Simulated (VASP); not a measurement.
Cd2O: single point with PBE

Cd2O:

```
Cd O
1.0
    -2.11337    2.11337    2.96566
     2.11337   -2.11337    2.96566
     2.11337    2.11337   -2.96566
Cd O
2 1
Cartesian
  0.0000 2.1134 1.4828
  2.1134 0.0000 1.4828
  0.0000 0.0000 0.0000
```

The cell was generated, and may not be a known phase.

```json
{
 "Program": "VASP 6.6.1",
 "Task": "single point",
 "Functional": "PBE",
 "Potentials or basis": "VASP PAW PBE potentials, release 64 (Cd, O)",
 "Cutoff": "600 eV",
 "k mesh": "6 × 6 × 6",
 "Occupations": "gaussian, width 0.2 eV",
 "Spin": "no spin polarisation",
 "Dipole correction": "no",
 "Further INCAR settings": "ALGO = Normal; EDIFF = 1e-06; NBANDS = 22"
}
```

```json
{
 "Pressure": "0.5 GPa",
 "Band gap on the k mesh": "0.13 eV (least direct gap 0.62 eV)"
}
```

Stress tensor (GPa, compression positive):
```
0.36 0.00 0.00
0.00 0.36 0.00
0.00 0.00 0.85
```

Levels at points of the mesh, in eV from the valence-band top:
| k point | band 13 | band 14 | band 15 | band 16 | band 17 | band 18 |
| --- | --- | --- | --- | --- | --- | --- |
| (0.00, 0.00, 0.00) | -3.35 | -3.35 | -3.33 | 3.52 | 3.59 | 3.59 |
| (0.50, 0.00, 0.00) | -3.69 | -3.68 | -3.06 | 0.13 | 4.56 | 4.64 |
| (0.50, 0.50, 0.00) | -4.63 | -4.63 | -1.08 | 0.64 | 0.94 | 3.57 |
| (0.50, 0.50, 0.50) | -4.65 | -4.65 | -1.09 | 0.71 | 0.82 | 3.60 |

Run time: 50 s on 1 thread of Intel Xeon 8481C (shared host), peak memory 0.22 GiB.

A k mesh can miss the band edges.
